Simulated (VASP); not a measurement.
# ZnBrF in VASP: single point with PBE

Aim: the single point of ZnBrF with PBE.

Program: VASP 6.6.1. These are calculated values, not measurements. Logs are shortened: lines on timing, memory, paths and dates and some standing lists are left out, and cuts for length are marked.

### 1 The cell of the first run

The cell holds a slab with vacuum, 3 atoms: a = 3.479 Å, b = 3.479 Å, c = 28.594 Å, α = 90.00°, β = 90.00°, γ = 120.00°.

### 2 Single point, PBE, non-collinear spin, zero start, spin-orbit coupling

Contents of INCAR:

```
  ALGO = Normal
  DIPOL = 0.5 0.5 0.315
  EDIFF = 1E-6
  ENCUT = 520
  GGA = PE
  GGA_COMPAT = False
  IDIPOL = 3
  ISIF = 2
  ISMEAR = 0
  LASPH = True
  LCHARG = True
  LDIPOL = True
  LORBIT = 11
  LORBMOM = True
  LREAL = False
  LSORBIT = True
  LVACPOTAV = True
  LVHAR = True
  LWAVE = False
  MAGMOM = 0 0 0 0 0 0 0 0 0
  NBANDS = 39
  NELM = 150
  PREC = Accurate
  SIGMA = 0.01
```

Contents of KPOINTS:

```
k-points
0
Gamma
  12 12 1
```

Contents of POSCAR:

```
ZnBrF
1.0
    3.4791894028      0.0000000000      0.0000000000
   -1.7395947014      3.0130664074      0.0000000000
    0.0000000000      0.0000000000     28.5939098752
Zn F Br
1 1 1
Direct
    0.0000000000      0.0000000000      0.3227560386
    0.3333333333      0.6666666667      0.3527449043
    0.6666666667      0.3333333333      0.2687560726
```

Potentials or basis: VASP PAW PBE potentials, release 64 (Zn, F, Br).

On the command line:

```
cat potpaw_PBE.64/Zn/POTCAR potpaw_PBE.64/F/POTCAR potpaw_PBE.64/Br/POTCAR > POTCAR
mpirun -np 1 vasp_ncl > vasp.out
```

OUTCAR:

```text
EDIFF = 1E-6
   ENCUT = 520
   GGA = PE
   ISIF = 2
   ISMEAR = 0
   LASPH = True
   LORBIT = 11
   LREAL = False
   LSORBIT = True
   NELM = 150
   PREC = Accurate

 ion  position               nearest neighbor table
   1  0.000  0.000  0.323-   2 2.18   2 2.18   2 2.18   3 2.53   3 2.53   3 2.53
   2  0.333  0.667  0.353-   1 2.18   1 2.18   1 2.18
   3  0.667  0.333  0.269-   1 2.53   1 2.53   1 2.53

  LATTYP: Found a hexagonal cell.
 ALAT       =     3.4791894028
 C/A-ratio  =     8.2185551187

  Lattice vectors:

 A1 = (   3.4791894028,   0.0000000000,   0.0000000000)
 A2 = (  -1.7395947014,   3.0130664074,   0.0000000000)
 A3 = (   0.0000000000,   0.0000000000,  28.5939098752)

Analysis of symmetry for initial positions (statically):
=====================================================================
 Subroutine PRICEL returns:
 Original cell was already a primitive cell.

 Routine SETGRP: Setting up the symmetry group for a
 hexagonal supercell.

 Subroutine GETGRP returns: Found  6 space group operations
 (whereof  6 operations were pure point group operations)
 out of a pool of 24 trial point group operations.

The static configuration has the point symmetry C_3v.

Analysis of symmetry for dynamics (positions and initial velocities):
=====================================================================
 Subroutine PRICEL returns:
 Original cell was already a primitive cell.

 Routine SETGRP: Setting up the symmetry group for a
 hexagonal supercell.

 Subroutine GETGRP returns: Found  6 space group operations
 (whereof  6 operations were pure point group operations)
 out of a pool of 24 trial point group operations.

The dynamic configuration has the point symmetry C_3v.

Analysis of structural, dynamic, and magnetic symmetry:
=====================================================================
 Subroutine PRICEL returns:
 Original cell was already a primitive cell.

 Routine SETGRP: Setting up the symmetry group for a
 hexagonal supercell.

 Subroutine GETGRP returns: Found  6 space group operations
 (whereof  6 operations were pure point group operations)
 out of a pool of 24 trial point group operations.

The overall configuration has the point symmetry C_3v.

 Subroutine INISYM returns: Found  6 space group operations
 (whereof  6 operations are pure point group operations),
 and found     1 'primitive' translations

----------------------------------------------------------------------------------------

                                     Primitive cell

  volume of cell :     299.7508

  direct lattice vectors                    reciprocal lattice vectors
     3.479189403  0.000000000  0.000000000     0.287423271  0.165943903  0.000000000
    -1.739594701  3.013066407  0.000000000     0.000000000  0.331887806  0.000000000
     0.000000000  0.000000000 28.593909875     0.000000000  0.000000000  0.034972482

  length of vectors
     3.479189403  3.479189403 28.593909875     0.331887806  0.331887806  0.034972482

  position of ions in fractional coordinates (direct lattice)
     0.000000000  0.000000000  0.322756039
     0.333333333  0.666666667  0.352744904
     0.666666667  0.333333333  0.268756073

  ion indices of the primitive-cell ions
   primitive index   ion index
                 1           1
                 2           2
                 3           3

----------------------------------------------------------------------------------------

 KPOINTS: k-points

Automatic generation of k-mesh.
 Grid dimensions read from file:
 generate k-points for:   12   12    1

 Generating k-lattice:

  Cartesian coordinates                     Fractional coordinates (reciprocal lattice)
     0.023951939  0.013828659  0.000000000     0.083333333  0.000000000  0.000000000
     0.000000000  0.027657317  0.000000000     0.000000000  0.083333333  0.000000000
     0.000000000  0.000000000  0.034972482     0.000000000  0.000000000  1.000000000

  Length of vectors
[... 105 lines left out ...]
  ext. energy  EPLUGINS =         0.00000000
  ---------------------------------------------------
  free energy    TOTEN  =        -8.75425003 eV

  energy without entropy =       -8.75425003  energy(sigma->0) =       -8.75425003

 E-fermi :  -4.8003     XC(G=0):  -2.0541

 val. band max:       -4.8461253893   @ k =   0.0000   0.0000   0.0000
 cond. band min:      -2.6514165991   @ k =   0.0000   0.0000   0.0000
 fundamental gap:      2.1947087902
 Fermi energy:        -4.8002536613

 k-point     1 :       0.0000    0.0000    0.0000
  band No.  band energies     occupation
      1     -27.4531      1.00000
      2     -27.4531      1.00000
      3     -19.7733      1.00000
      4     -19.7733      1.00000
      5     -11.3627      1.00000
      6     -11.3627      1.00000
[... 973 lines left out ...]
     37       3.7916      0.00000
     38       3.7947      0.00000

 [... further k-points ...]

 [bands above 38 left out]

------------------------ aborting loop because EDIFF is reached ----------------------------------------

 vacuum level on the upper side and lower side of the slab       (xc-potential included)        -0.111        -0.175

  FORCE on cell =-STRESS in cart. coord.  units (eV):
  Direction    XX          YY          ZZ          XY          YZ          ZX
  --------------------------------------------------------------------------------------
  -------------------------------------------------------------------------------------
  Total        1.0298379      1.0298379      0.6112732      0.0000000     -0.0000000      0.0000000
  in kB        5.5045159      5.5045159      3.2672747      0.0000000     -0.0000000      0.0000000
  external PRESSURE =       4.7587689 kB  Pullay stress =       0.0000000 kB

 VOLUME and BASIS-vectors are now :
 -----------------------------------------------------------------------------
  energy-cutoff  :      520.00
  volume of cell :      299.75
      direct lattice vectors                 reciprocal lattice vectors
     3.479189403  0.000000000  0.000000000     0.287423271  0.165943903  0.000000000
    -1.739594701  3.013066407  0.000000000     0.000000000  0.331887806  0.000000000
     0.000000000  0.000000000 28.593909875     0.000000000  0.000000000  0.034972482

 POSITION                                       TOTAL-FORCE (eV/Angst)
 -----------------------------------------------------------------------------------
      0.00000      0.00000      9.22886         0.000000     -0.000000      0.024467
     -0.00000      2.00871     10.08636        -0.000000      0.000000      0.259435
      1.73959      1.00436      7.68479         0.000000     -0.000000     -0.283902
 -----------------------------------------------------------------------------------
    total drift:                                0.000000     -0.000000      0.000625

  FREE ENERGIE OF THE ION-ELECTRON SYSTEM (eV)
  ---------------------------------------------------
  free  energy   TOTEN  =        -8.7542500300 eV

  energy  without entropy=       -8.7542500300  energy(sigma->0) =       -8.75425003

 vacuum level on the upper side and lower side of the slab         1.334         1.289

 orbital moment (x)

 # of ion     p       d       tot
 ----------------------------------------
  1         0.000  -0.000  -0.000
  2         0.000   0.000   0.000
  3         0.000   0.000   0.000
 ----------------------------------------
            0.000  -0.000  -0.000

 orbital moment (y)

 # of ion     p       d       tot
 ----------------------------------------
  1         0.000  -0.000  -0.000
  2        -0.000   0.000  -0.000
  3        -0.000  -0.000  -0.000
 ----------------------------------------
            0.000  -0.000  -0.000

 orbital moment (z)

 # of ion     p       d       tot
 ----------------------------------------
  1        -0.000   0.000   0.000
  2         0.000   0.000   0.000
  3         0.000   0.000   0.000
 ----------------------------------------
           -0.000   0.000   0.000

 Spin-Orbit-Coupling matrix elements

 Ion:    1  E_soc:     -0.0071895
 l=   1
     0.0000000    -0.0003086    -0.0003254
    -0.0003086     0.0000000    -0.0003086
    -0.0003254    -0.0003086     0.0000000
 l=   2
     0.0000000    -0.0001764     0.0000000    -0.0001764    -0.0007092
    -0.0001764     0.0000000    -0.0005321    -0.0001731    -0.0001764
     0.0000000    -0.0005321     0.0000000    -0.0005321     0.0000000
    -0.0001764    -0.0001731    -0.0005321     0.0000000    -0.0001764
    -0.0007092    -0.0001764     0.0000000    -0.0001764     0.0000000
 l=   3
     0.0000000     0.0000000     0.0000000     0.0000000     0.0000000     0.0000000     0.0000000
     0.0000000     0.0000000     0.0000000     0.0000000     0.0000000     0.0000000     0.0000000
     0.0000000     0.0000000     0.0000000     0.0000000     0.0000000     0.0000000     0.0000000
     0.0000000     0.0000000     0.0000000     0.0000000     0.0000000     0.0000000     0.0000000
[... 29 lines left out ...]
 l=   2
     0.0000000    -0.0000012     0.0000000    -0.0000012    -0.0000048
    -0.0000012     0.0000000    -0.0000001     0.0000016    -0.0000012
     0.0000000    -0.0000001     0.0000000    -0.0000001     0.0000000
    -0.0000012     0.0000016    -0.0000001     0.0000000    -0.0000012
    -0.0000048    -0.0000012     0.0000000    -0.0000012     0.0000000
 l=   3
     0.0000000     0.0000000     0.0000000     0.0000000     0.0000000     0.0000000     0.0000000
     0.0000000     0.0000000     0.0000000     0.0000000     0.0000000     0.0000000     0.0000000
     0.0000000     0.0000000     0.0000000     0.0000000     0.0000000     0.0000000     0.0000000
     0.0000000     0.0000000     0.0000000     0.0000000     0.0000000     0.0000000     0.0000000
     0.0000000     0.0000000     0.0000000     0.0000000     0.0000000     0.0000000     0.0000000
     0.0000000     0.0000000     0.0000000     0.0000000     0.0000000     0.0000000     0.0000000
     0.0000000     0.0000000     0.0000000     0.0000000     0.0000000     0.0000000     0.0000000

 total charge

# of ion       s       p       d       tot
------------------------------------------
    1        0.385   0.315   9.861  10.562
    2        1.740   4.309   0.000   6.049
    3        1.620   3.270   0.025   4.915
--------------------------------------------------
tot          3.745   7.894   9.886  21.525

 magnetization (x)

# of ion       s       p       d       tot
------------------------------------------
    1        0.000   0.000   0.000   0.000
    2        0.000   0.000   0.000   0.000
    3        0.000   0.000  -0.000  -0.000
--------------------------------------------------
tot          0.000   0.000  -0.000  -0.000

 magnetization (y)

# of ion       s       p       d       tot
------------------------------------------
    1        0.000  -0.000   0.000  -0.000
    2        0.000   0.000   0.000   0.000
    3       -0.000   0.000   0.000  -0.000
--------------------------------------------------
tot         -0.000   0.000   0.000   0.000

 magnetization (z)

# of ion       s       p       d       tot
------------------------------------------
    1        0.000   0.000   0.000   0.000
    2        0.000   0.000   0.000   0.000
    3        0.000   0.000   0.000   0.000
--------------------------------------------------
tot          0.000   0.000   0.000   0.000
```

Wall time 33 min (1 thread of Oxide Virtual Turin-like, shared host); peak memory 1.3 GiB.

Results:

- Free energy: -8.7543 eV
- Largest force: 0.284 eV/Å
- Net moment: 0.00 μB per cell
- Valence electrons inside the program's atomic spheres: Zn 10.56; F 6.05; Br 4.92
- Work function of the upper face: 6.13 eV
- Work function of the lower face: 6.09 eV

Forces on the atoms (eV/Å):
```
Zn   0.000  0.000  0.024
F    0.000  0.000  0.259
Br   0.000  0.000 -0.284
```

Moments on the atoms (μB; x, y, z):
```
Zn  0.00 0.00 0.00
F   0.00 0.00 0.00
Br  0.00 0.00 0.00
```
